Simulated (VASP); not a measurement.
# HfCd2 (Fd-3m) in VASP: single point with PBE

Aim: the single point of HfCd2 with PBE.

Everything below comes from runs of VASP 6.6.1. Logs are shortened: lines on timing, memory, paths and dates and some standing lists are left out, and cuts for length are marked.

### 1 The cell of the first run

The structure is cubic, space group Fd-3m (No. 227). Conventional cell: a = 8.289 Å, b = 8.289 Å, c = 8.289 Å, α = 90.00°, β = 90.00°, γ = 90.00°. Cd (site symmetry -3m) has 6 Cd at 2.93 Å and 6 Hf at 3.44 Å within 3.9 Å. Within 4.5 Å of Hf (site symmetry -43m) lie 12 Cd at 3.44 Å and 4 Hf at 3.59 Å.

### 2 Single point, PBE

POSCAR

```
HfCd2
1.0
    0.0000000000      4.1446500000      4.1446500000
    4.1446500000      0.0000000000      4.1446500000
    4.1446500000      4.1446500000      0.0000000000
Cd Hf
4 2
Direct
    0.6250000000      0.6250000000      0.6250000000
    0.1250000000      0.6250000000      0.6250000000
    0.6250000000      0.6250000000      0.1250000000
    0.6250000000      0.1250000000      0.6250000000
    0.0000000000      0.0000000000      0.0000000000
    0.2500000000      0.2500000000      0.2500000000
```

INCAR.step1

```
ALGO     = Normal         # electronic algorithm
EDIFF    = 1E-6           # SCF threshold, eV
ENCUT    = 400            # plane-wave cutoff, eV
GGA      = PE             # functional
GGA_COMPAT= False        
ISIF     = 2              # what is computed and relaxed
ISMEAR   = -1             # smearing method
LASPH    = True           # aspherical terms in the spheres
LCHARG   = True           # write CHGCAR
LMAXMIX  = 4              # l up to which the mixer works
LORBIT   = 11             # projections on sites
LREAL    = False          # projectors in reciprocal space
LWAVE    = False          # write WAVECAR
NBANDS   = 43             # bands
NEDOS    = 2001           # points of the DOS
NELM     = 120            # most SCF steps
PREC     = Accurate       # precision mode
SIGMA    = 0.0116         # smearing width, eV
```

KPOINTS.step1

```
k-points
0
Gamma
  7 7 7
```

INCAR.step2

```
ALGO     = Normal         # electronic algorithm
EDIFF    = 1E-6           # SCF threshold, eV
ENCUT    = 400            # plane-wave cutoff, eV
GGA      = PE             # functional
GGA_COMPAT= False        
ICHARG   = 11             # starting density
ISIF     = 2              # what is computed and relaxed
ISMEAR   = -5             # smearing method
LASPH    = True           # aspherical terms in the spheres
LCHARG   = False          # write CHGCAR
LMAXMIX  = 4              # l up to which the mixer works
LORBIT   = 11             # projections on sites
LREAL    = False          # projectors in reciprocal space
LWAVE    = False          # write WAVECAR
NEDOS    = 2001           # points of the DOS
NELM     = 120            # most SCF steps
PREC     = Accurate       # precision mode
SIGMA    = 0.0116         # smearing width, eV
```

KPOINTS.step2

```
k-points
0
Gamma
  11 11 11
```

Potentials or basis: VASP PAW PBE potentials, release 64 (Cd, Hf_pv).

On the command line:

```sh
$ cat potpaw_PBE.64/Cd/POTCAR potpaw_PBE.64/Hf_pv/POTCAR > POTCAR
$ cp INCAR.step1 INCAR
$ cp KPOINTS.step1 KPOINTS
$ mpirun -np 1 vasp_std > vasp.out
$ cp INCAR.step2 INCAR
$ cp KPOINTS.step2 KPOINTS
$ mpirun -np 1 vasp_std > vasp.out
```

OUTCAR:

```text
EDIFF = 1E-6
   ENCUT = 400
   GGA = PE
   ICHARG = 11
   ISIF = 2
   ISMEAR = -5
   LASPH = True
   LORBIT = 11
   LREAL = False
   NELM = 120
   PREC = Accurate

 ion  position               nearest neighbor table
   1  0.625  0.625  0.625-   2 2.93   3 2.93   4 2.93   3 2.93   4 2.93   2 2.93   6 3.44   5 3.44
                             6 3.44   5 3.44   6 3.44   5 3.44
   2  0.125  0.625  0.625-   1 2.93   3 2.93   4 2.93   1 2.93   3 2.93   4 2.93   5 3.44   6 3.44
                             5 3.44   6 3.44   6 3.44   5 3.44
   3  0.625  0.625  0.125-   1 2.93   1 2.93   2 2.93   4 2.93   4 2.93   2 2.93   6 3.44   5 3.44
                             6 3.44   5 3.44   6 3.44   5 3.44
   4  0.625  0.125  0.625-   1 2.93   3 2.93   1 2.93   2 2.93   3 2.93   2 2.93   6 3.44   5 3.44
                             6 3.44   5 3.44   6 3.44   5 3.44
   5  0.000  0.000  0.000-   3 3.44   4 3.44   2 3.44   3 3.44   2 3.44   4 3.44   1 3.44   1 3.44
                             1 3.44   2 3.44   3 3.44   4 3.44   6 3.59   6 3.59   6 3.59   6 3.59
   6  0.250  0.250  0.250-   2 3.44   4 3.44   2 3.44   3 3.44   3 3.44   4 3.44   1 3.44   4 3.44
                             1 3.44   1 3.44   2 3.44   3 3.44   5 3.59   5 3.59   5 3.59   5 3.59

  LATTYP: Found a face centered cubic cell.
 ALAT       =     8.2893000000

  Lattice vectors:

 A1 = (   0.0000000000,   4.1446500000,   4.1446500000)
 A2 = (   4.1446500000,   0.0000000000,   4.1446500000)
 A3 = (   4.1446500000,   4.1446500000,   0.0000000000)

Analysis of symmetry for initial positions (statically):
=====================================================================
 Subroutine PRICEL returns:
 Original cell was already a primitive cell.

 Routine SETGRP: Setting up the symmetry group for a
 face centered cubic supercell.

 Subroutine GETGRP returns: Found 48 space group operations
 (whereof 24 operations were pure point group operations)
 out of a pool of 48 trial point group operations.

The static configuration has the point symmetry T_d .
 The point group associated with its full space group is O_h .

Analysis of symmetry for dynamics (positions and initial velocities):
=====================================================================
 Subroutine PRICEL returns:
 Original cell was already a primitive cell.

 Routine SETGRP: Setting up the symmetry group for a
 face centered cubic supercell.

 Subroutine GETGRP returns: Found 48 space group operations
 (whereof 24 operations were pure point group operations)
 out of a pool of 48 trial point group operations.

The dynamic configuration has the point symmetry T_d .
 The point group associated with its full space group is O_h .

 Subroutine INISYM returns: Found 48 space group operations
 (whereof 24 operations are pure point group operations),
 and found     1 'primitive' translations

----------------------------------------------------------------------------------------

                                     Primitive cell

  volume of cell :     142.3946

  direct lattice vectors                    reciprocal lattice vectors
     0.000000000  4.144650000  4.144650000    -0.120637448  0.120637448  0.120637448
     4.144650000  0.000000000  4.144650000     0.120637448 -0.120637448  0.120637448
     4.144650000  4.144650000  0.000000000     0.120637448  0.120637448 -0.120637448

  length of vectors
     5.861420241  5.861420241  5.861420241     0.208950190  0.208950190  0.208950190

  position of ions in fractional coordinates (direct lattice)
     0.625000000  0.625000000  0.625000000
     0.125000000  0.625000000  0.625000000
     0.625000000  0.625000000  0.125000000
     0.625000000  0.125000000  0.625000000
     0.000000000  0.000000000  0.000000000
     0.250000000  0.250000000  0.250000000

  ion indices of the primitive-cell ions
   primitive index   ion index
                 1           1
                 2           2
                 3           3
                 4           4
                 5           5
                 6           6

----------------------------------------------------------------------------------------

 KPOINTS: k-points

Automatic generation of k-mesh.
 Grid dimensions read from file:
 generate k-points for:   11   11   11

 Generating k-lattice:

  Cartesian coordinates                     Fractional coordinates (reciprocal lattice)
    -0.010967041  0.010967041  0.010967041     0.090909091  0.000000000  0.000000000
     0.010967041 -0.010967041  0.010967041     0.000000000  0.090909091  0.000000000
     0.010967041  0.010967041 -0.010967041     0.000000000  0.000000000  0.090909091

  Length of vectors
     0.018995472  0.018995472  0.018995472

  Shift w.r.t. Gamma in fractional coordinates (k-lattice)
     0.000000000  0.000000000  0.000000000

 TETIRR: Found    201 inequivalent tetrahedra from     7986

 Subroutine IBZKPT returns following result:
 ===========================================

 Found     56 irreducible k-points:

 Following reciprocal coordinates:
            Coordinates               Weight
  0.000000  0.000000  0.000000      1.000000
  0.090909  0.000000  0.000000      8.000000
  0.181818  0.000000  0.000000      8.000000
  0.272727  0.000000  0.000000      8.000000
  0.363636  0.000000  0.000000      8.000000
  0.454545  0.000000  0.000000      8.000000
[... 16 lines left out ...]
 -0.272727  0.181818  0.000000     24.000000
 -0.181818  0.181818  0.000000     12.000000
 [... further k-points ...]
   k-points           NKPTS =     56   k-points in BZ     NKDIM =     56   number of bands    NBANDS=     40
   number of dos      NEDOS =   2001   number of ions     NIONS =      6
   total plane-waves  NPLWV =  64000
   dimension x,y,z NGX =    40 NGY =   40 NGZ =   40
   dimension x,y,z NGXF=    80 NGYF=   80 NGZF=   80
   ions per type =               4   2
   NGX,Y,Z   is equivalent  to a cutoff of  11.35, 11.35, 11.35 a.u.
   NGXF,Y,Z  is equivalent  to a cutoff of  22.69, 22.69, 22.69 a.u.
 SYSTEM =  unknown system
   PREC   = accura    normal or accurate (medium, high low for compatibility)
   ISTART =      0    job   : 0-new  1-cont  2-samecut
   ICHARG =     11    charge: 1-file 2-atom 10-const
   ISPIN  =      1    spin polarized calculation?
   LNONCOLLINEAR =      F non collinear calculations
   LSORBIT =      F    spin-orbit coupling
   LASPH  =      T    aspherical Exc in radial PAW
   ENCUT  =  400.0 eV  29.40 Ry    5.42 a.u.   9.56  9.56  9.56*2*pi/ulx,y,z
   NELM   =    120;   NELMIN=  2; NELMDL=  0     # of ELM steps
   EDIFF  = 0.1E-05   stopping-criterion for ELM
   LREAL  =      F    real-space projection
   EDIFFG = 0.1E-04   stopping-criterion for IOM
   NSW    =      0    number of steps for IOM
   IBRION =     -1    ionic relax: 0-MD 1-quasi-New 2-CG
   NFREE  =      0    steps in history (QN), initial steepest desc. (CG)
   ISIF   =      2    stress and relaxation
   ISYM   =      2    0-nonsym 1-usesym 2-fastsym
   POTIM  = 0.5000    time-step for ionic-motion
   TEBEG  =    0.0;   TEEND  =   0.0 temperature during run
   PSTRESS=    0.0 pullay stress
   NELECT =      68.0000    total number of electrons
   NUPDOWN=      -1.0000    fix difference up-down
   EMIN   =  10.00;   EMAX   =-10.00  energy-range for DOS
   EFERMI =   0.00;   METHOD = LEGACY
   ISMEAR =    -5;   SIGMA  =   0.01  broadening in eV -4-tet -1-fermi 0-gaus
   EFERMI_NEDOS =   21; number of points for ismear=-14 and -15
   IALGO  =     38    algorithm
   IMIX   =      4    mixing-type and parameters
     AMIX     =   0.40;   BMIX     =  1.00
     AMIX_MAG =   1.60;   BMIX_MAG =  1.00
  volume/ion in A,a.u.               =      23.73       160.15
  Fermi-wavevector in a.u.,A,eV,Ry     =   1.279617  2.418125 22.278441  1.637419
  Thomas-Fermi vector in A             =   2.412092
   LORBIT       =     11    0 simple, 1 ext, 2 COOP (PROOUT), +10 PAW based schemes
   GGA     = PE    functional components
   LHFCALC =     F    Hartree Fock is set to
   AEXX    =    0.0000 exact exchange contribution
   IVDW    =     0    specifies the selected vdW correction
   LEPSILON=     F    determine dielectric tensor
   LRPA    =     F    only Hartree local field effects (RPA)
 non-spin polarized calculation
 Fermi weights with tetrahedron method with Bloechl corrections
  energy-cutoff  :      400.00
  volume of cell :      142.39
 maximum number of plane-waves:      2637

 number of electron      67.9999969 magnetization

 Free energy of the ion-electron system (eV)
  ---------------------------------------------------
  ext. energy  EPLUGINS =         0.00000000
  ---------------------------------------------------
  free energy    TOTEN  =       -21.65337811 eV

  energy without entropy =      -21.65337811  energy(sigma->0) =      -21.65337811

 E-fermi :   2.8848     XC(G=0): -10.7669

 val. band max:        2.9142180316   @ k =  -0.3636   0.3636   0.0000
 cond. band min:       2.8564534729   @ k =   0.3636   0.0000   0.0000
 fundamental gap:     -0.0577645586
 Fermi energy:         2.8847749196

 k-point     1 :       0.0000    0.0000    0.0000
  band No.  band energies     occupation
      1     -28.6597      2.00000
      2     -28.6597      2.00000
      3     -28.6597      2.00000
      4     -28.6017      2.00000
      5     -28.6017      2.00000
      6     -28.6017      2.00000
[... 32 lines left out ...]
     39       5.6034      0.00000
     40       5.7051      0.00000

 k-point     2 :       0.0909    0.0000    0.0000
  band No.  band energies     occupation
      1     -28.6601      2.00000
      2     -28.6601      2.00000
      3     -28.6594      2.00000
      4     -28.6021      2.00000
      5     -28.6013      2.00000
      6     -28.6013      2.00000
[... 32 lines left out ...]
     39       5.5583      0.00000
     40       5.6470      0.00000

 k-point     3 :       0.1818    0.0000    0.0000
  band No.  band energies     occupation
      1     -28.6612      2.00000
      2     -28.6612      2.00000
      3     -28.6585      2.00000
      4     -28.6031      2.00000
      5     -28.6002      2.00000
      6     -28.6002      2.00000
[... 853 lines left out ...]
  band No.  band energies     occupation
      1     -28.6676      2.00000
      2     -28.6640      2.00000
      3     -28.6514      2.00000
      4     -28.6104      2.00000
      5     -28.5974      2.00000
      6     -28.5940      2.00000
[... 32 lines left out ...]
     39       5.4329      0.00000
     40       5.6498      0.00000

 k-point    24 :      -0.1818    0.1818    0.0000
  band No.  band energies     occupation
      1     -28.6657      2.00000
      2     -28.6626      2.00000
      3     -28.6542      2.00000
      4     -28.6075      2.00000
      5     -28.5988      2.00000
      6     -28.5959      2.00000
[... 32 lines left out ...]
     39       5.4460      0.00000
     40       5.5290      0.00000

 [... further k-points ...]

------------------------ aborting loop because EDIFF is reached ----------------------------------------

  FORCE on cell =-STRESS in cart. coord.  units (eV):
  Direction    XX          YY          ZZ          XY          YZ          ZX
  --------------------------------------------------------------------------------------
  -------------------------------------------------------------------------------------
  Total       -7.2020705     -7.2020705     -7.2020705      0.0000000     -0.0000000      0.0000000
  in kB      -81.0353236    -81.0353236    -81.0353236      0.0000000     -0.0000000      0.0000000
  external PRESSURE =     -81.0353236 kB  Pullay stress =       0.0000000 kB

 VOLUME and BASIS-vectors are now :
 -----------------------------------------------------------------------------
  energy-cutoff  :      400.00
  volume of cell :      142.39
      direct lattice vectors                 reciprocal lattice vectors
     0.000000000  4.144650000  4.144650000    -0.120637448  0.120637448  0.120637448
     4.144650000  0.000000000  4.144650000     0.120637448 -0.120637448  0.120637448
     4.144650000  4.144650000  0.000000000     0.120637448  0.120637448 -0.120637448

 POSITION                                       TOTAL-FORCE (eV/Angst)
 -----------------------------------------------------------------------------------
      5.18081      5.18081      5.18081        -0.000000     -0.000000     -0.000000
      5.18081      3.10849      3.10849        -0.000000     -0.000000     -0.000000
      3.10849      3.10849      5.18081        -0.000000     -0.000000     -0.000000
      3.10849      5.18081      3.10849        -0.000000     -0.000000     -0.000000
      0.00000      0.00000      0.00000        -0.000000     -0.000000     -0.000000
      2.07233      2.07233      2.07233         0.000000      0.000000      0.000000
 -----------------------------------------------------------------------------------
    total drift:                                0.000000      0.000000      0.000000

  FREE ENERGIE OF THE ION-ELECTRON SYSTEM (eV)
  ---------------------------------------------------
  free  energy   TOTEN  =       -21.6533781122 eV

  energy  without entropy=      -21.6533781122  energy(sigma->0) =      -21.65337811

 total charge

# of ion       s       p       d       tot
------------------------------------------
    1        0.510   0.364   9.464  10.338
    2        0.510   0.364   9.464  10.338
    3        0.510   0.364   9.464  10.338
    4        0.510   0.364   9.464  10.338
    5        0.283   6.223   1.309   7.815
    6        0.283   6.223   1.309   7.815
--------------------------------------------------
tot          2.604  13.905  40.472  56.981
```

Run time: 4.5 min. Hardware: 1 thread of Intel Xeon 8481C, shared host; peak memory 0.34 GiB.

Results:

```
Valence electrons inside the program's atomic spheres : Cd 10.34; Hf 7.82
```

Levels at points of the mesh, in eV from the Fermi level:
```tsv
k point	band 32	band 33	band 34	band 35	band 36	band 37	band 38	band 39
(0.00, 0.00, 0.00)	-1.17	-1.17	-0.82	-0.82	-0.82	1.11	2.70	2.72
```

Caveat: spin-orbit coupling is left out, which moves the levels of the heavy elements.
